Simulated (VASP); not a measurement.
# MgSi7O15 (a cell with a defect) in VASP: a series of runs, part 2 of 2

VASP 6.6.1.

### Step 3. Single point, PBE

File INCAR:

```
  PREC = Accurate
  ENCUT = 520
  EDIFF = 1E-6
  ISMEAR = -1
  SIGMA = 0.01
  LREAL = F
  LASPH = T
  NELM = 120
  ALGO = Normal
  ISIF = 2
  LWAVE = F
  LCHARG = T
  GGA = PE
  LELF = T
  LVHAR = T
  NBANDS = 77
  GGA_COMPAT = F
```

File KPOINTS:

```
Automatic mesh
0
Gamma
  1 1 1
```

File POSCAR:

```
MgSi7O15
1.0
    0.0000000000      5.0813926200      7.0944097500
    5.0813926200      0.0000000000      7.0944097500
    5.0813926200      5.0813926200      0.0000000000
Si Mg O
7 1 15
Direct
    0.2595746013      0.2359800852      0.4502087730
    0.7535815061      0.7350332444      0.9291721482
   -0.1285505075      0.7001557774      0.2886111564
    0.5927963255      0.1544353945      0.5899951746
    0.4245416072      0.8517201707      0.3053439336
    0.9691339285      0.2820779852      0.8801384467
    0.0125086672     -0.0371015517      0.3128598142
    0.6558473327      0.4112108535      0.6273770681
    0.1805486154      0.1757847639      0.6976492201
    0.5312428900      0.7827934187      0.0826962864
    0.9290859223      0.8369796760      0.3132392574
    0.4706241563      0.2098249819      0.4208550776
    0.8546573467      0.7689060512      1.0468229605
    0.2333019343      0.8228865668      0.4004046577
    0.7721802425      0.3389379869      0.8379494231
    0.0499122748      0.0960771783      0.0872152908
    0.6444413627      0.6964770978      0.4169847862
    0.3200678601      0.0855988692      0.3137190249
    0.9199805042      0.4963818648      0.8967212724
    0.4697722915      0.3394672650      0.7041000002
    0.8157428482      0.1350148945      0.4606432697
    0.0613663644      0.4629887449      0.3604563838
    0.6858703980      0.9115866702      0.7189814869
```

Potentials or basis: VASP PAW PBE potentials, release 64 (Si, Mg, O).

Command:

```
$ cat potpaw_PBE.64/Si/POTCAR potpaw_PBE.64/Mg/POTCAR potpaw_PBE.64/O/POTCAR > POTCAR
$ mpirun -np 1 vasp_gam > vasp.out
```

OUTCAR:

```text
PREC = Accurate
   ENCUT = 520
   EDIFF = 1E-6
   ISMEAR = -1
   LREAL = F
   LASPH = T
   NELM = 120
   ISIF = 2
   GGA = PE

 ion  position               nearest neighbor table
   1  0.260  0.236  0.450-   9 1.62  12 1.63  22 1.63  18 1.64   4 3.01   6 3.06   5 3.11
   2  0.754  0.735  0.929-  23 1.62  19 1.62  10 1.64  13 1.66   5 2.93   3 2.99
   3  0.871  0.700  0.289-  22 1.61  13 1.62  11 1.66  17 1.83   2 2.99   5 3.15
   4  0.593  0.154  0.590-  20 1.58  23 1.65  12 1.66  21 1.70   8 2.76   7 2.97   1 3.01
   5  0.425  0.852  0.305-  18 1.61  10 1.62  14 1.67  17 1.76   2 2.93   7 3.02   1 3.11   3 3.15
                             8 3.24
   6  0.969  0.282  0.880-  15 1.57  16 1.65   9 1.65  19 1.67   1 3.06   8 3.22
   7  0.013  0.963  0.313-  16 1.61  21 1.65  11 1.67  14 1.69   4 2.97   5 3.02
   8  0.656  0.411  0.627-  15 1.83  20 1.91  17 2.28  21 2.40   4 2.76   6 3.22   5 3.24
   9  0.181  0.176  0.698-   1 1.62   6 1.65
  10  0.531  0.783  0.083-   5 1.62   2 1.64
  11  0.929  0.837  0.313-   3 1.66   7 1.67
  12  0.471  0.210  0.421-   1 1.63   4 1.66
  13  0.855  0.769  0.047-   3 1.62   2 1.66
  14  0.233  0.823  0.400-   5 1.67   7 1.69
[... 221 lines left out ...]
      1     -20.0158      2.00000
      2     -19.2223      2.00000
      3     -19.1885      2.00000
      4     -19.0632      2.00000
      5     -18.8547      2.00000
      6     -18.6613      2.00000
[... 64 lines left out ...]
     71       8.5370      0.00000
     72       8.6583      0.00000
 [bands above 72 left out]

------------------------ aborting loop because EDIFF is reached ----------------------------------------

  FORCE on cell =-STRESS in cart. coord.  units (eV):
  Direction    XX          YY          ZZ          XY          YZ          ZX
  --------------------------------------------------------------------------------------
  -------------------------------------------------------------------------------------
  Total        0.6674539     -6.1776034    -10.3803834      3.9913521     -6.6290771     -3.3735847
  in kB        2.9189057    -27.0158625    -45.3954377     17.4549597    -28.9902448    -14.7533429
  external PRESSURE =     -23.1641315 kB  Pullay stress =       0.0000000 kB

 VOLUME and BASIS-vectors are now :
 -----------------------------------------------------------------------------
  energy-cutoff  :      520.00
  volume of cell :      366.36
      direct lattice vectors                 reciprocal lattice vectors
     0.000000000  5.081392620  7.094409750    -0.098398222  0.098398222  0.070478027
     5.081392620  0.000000000  7.094409750     0.098398222 -0.098398222  0.070478027
     5.081392620  5.081392620  0.000000000     0.098398222  0.098398222 -0.070478027

 POSITION                                       TOTAL-FORCE (eV/Angst)
 -----------------------------------------------------------------------------------
      3.48679      3.60669      3.51567        -0.022534     -0.071390      0.011441
      8.45648      8.55073     10.56084        -0.036341     -0.020406      0.018074
      5.02431      5.89472     11.14961         0.029105      0.043326      0.017430
      3.78274      6.01023      5.30117        -0.077616      0.006570     -0.025068
      5.87950      3.70884      9.05432         0.010945     -0.019718     -0.034188
      5.90568      9.39688      8.87661        -0.007374      0.100358      0.047960
[... 15 lines left out ...]
      4.18425      2.14345      3.71999        -0.004728      0.032016     -0.005105
      8.28556      7.13860     11.33301         0.012481     -0.017253      0.018323
 -----------------------------------------------------------------------------------
    total drift:                                0.001110      0.000588     -0.001235

  FREE ENERGIE OF THE ION-ELECTRON SYSTEM (eV)
  ---------------------------------------------------
  free  energy   TOTEN  =      -174.1167041384 eV

  energy  without entropy=     -174.1167041384  energy(sigma->0) =     -174.11670414
```

OSZICAR:

```text
N       E                     dE             d eps       ncg     rms          rms(c)
DAV:   1     0.108182526471E+04    0.10818E+04   -0.69512E+04   162   0.148E+03
DAV:   2    -0.105064983988E+03   -0.11869E+04   -0.11593E+04   199   0.353E+02
DAV:   3    -0.197886342687E+03   -0.92821E+02   -0.92399E+02   180   0.109E+02
DAV:   4    -0.199708691565E+03   -0.18223E+01   -0.18180E+01   204   0.165E+01
DAV:   5    -0.199736986947E+03   -0.28295E-01   -0.28270E-01   188   0.202E+00    0.379E+01
DAV:   6    -0.174324103413E+03    0.25413E+02   -0.10866E+02   172   0.359E+01    0.174E+01
DAV:   7    -0.174217260960E+03    0.10684E+00   -0.35619E+00   188   0.688E+00    0.685E+00
DAV:   8    -0.174106880926E+03    0.11038E+00   -0.37843E-01   188   0.289E+00    0.274E+00
DAV:   9    -0.174105626430E+03    0.12545E-02   -0.11975E-01   188   0.179E+00    0.545E-01
DAV:  10    -0.174113846362E+03   -0.82199E-02   -0.20636E-02   180   0.612E-01    0.382E-01
DAV:  11    -0.174116157110E+03   -0.23107E-02   -0.43390E-03   164   0.280E-01    0.145E-01
DAV:  12    -0.174116733600E+03   -0.57649E-03   -0.69019E-04   172   0.133E-01    0.367E-02
DAV:  13    -0.174116733989E+03   -0.38916E-06   -0.25423E-04   180   0.786E-02    0.325E-02
DAV:  14    -0.174116716769E+03    0.17220E-04   -0.36160E-05   180   0.290E-02    0.112E-02
DAV:  15    -0.174116704775E+03    0.11995E-04   -0.12167E-05   172   0.145E-02    0.496E-03
DAV:  16    -0.174116704138E+03    0.63648E-06   -0.18512E-06   140   0.769E-03
   1 F= -.17411670E+03 E0= -.17411670E+03  d E =-.242261E-13
```

stdout:

```text
POSCAR found type information on POSCAR SiMgO
 POSCAR found :  3 types and      23 ions
 scaLAPACK will be used
 -----------------------------------------------------------------------------
|                                                                             |
|                                                                             |
|     You have a (more or less) 'large supercell' and for larger cells it     |
|     might be more efficient to use real-space projection operators.         |
|     Therefore, try LREAL= Auto in the INCAR file.                           |
|     Mind: For very accurate calculation, you might also keep the            |
|     reciprocal projection scheme (i.e. LREAL=.FALSE.).                      |
|                                                                             |
 -----------------------------------------------------------------------------

 LDA part: xc-table for (Slater+PW92), standard interpolation
 POSCAR, INCAR and KPOINTS ok, starting setup
 FFT: planning ... GRIDC
 FFT: planning ... GRID_SOFT
 FFT: planning ... GRID
 WAVECAR not read
 entering main loop
```

It took 3.1 min on 1 thread of Intel Xeon 8259CL, shared host; peak memory 0.56 GiB.

What came out:

```yaml
Free_energy: -174.1167 eV
Pressure: -2.3 GPa
Largest_force: 0.117 eV/Å
```

Forces on the atoms (eV/Å):
```
Si  -0.023 -0.071  0.011
Si  -0.036 -0.020  0.018
Si   0.029  0.043  0.017
Si  -0.078  0.007 -0.025
Si   0.011 -0.020 -0.034
Si  -0.007  0.100  0.048
Si  -0.031  0.016 -0.019
Mg   0.009  0.001 -0.026
O    0.016 -0.002 -0.003
O   -0.019  0.001  0.004
O    0.008  0.008  0.009
O   -0.001  0.017  0.004
O   -0.014 -0.029 -0.008
O    0.001  0.009 -0.003
O   -0.006 -0.089 -0.041
O    0.003 -0.025  0.014
O   -0.013  0.028 -0.022
O    0.017  0.015  0.003
O   -0.017  0.001 -0.027
O    0.106 -0.005  0.049
O    0.038 -0.002  0.014
O   -0.005  0.032 -0.005
O    0.012 -0.017  0.018
```

Stress tensor (GPa, compression positive):
```
 0.29  1.75 -1.48
 1.75 -2.70 -2.90
-1.48 -2.90 -4.54
```

Levels at points of the mesh, in eV from the Fermi level:
```tsv
k point	band 56	band 57	band 58	band 59	band 60	band 61	band 62	band 63	band 64	band 65
(0.00, 0.00, 0.00)	-1.32	-0.89	-0.59	-0.50	-0.31	3.30	5.65	6.37	6.83	7.08
```

Caveat: the k points lie up to 0.98 Å⁻¹ apart, too coarse for converged energies, forces and pressures.
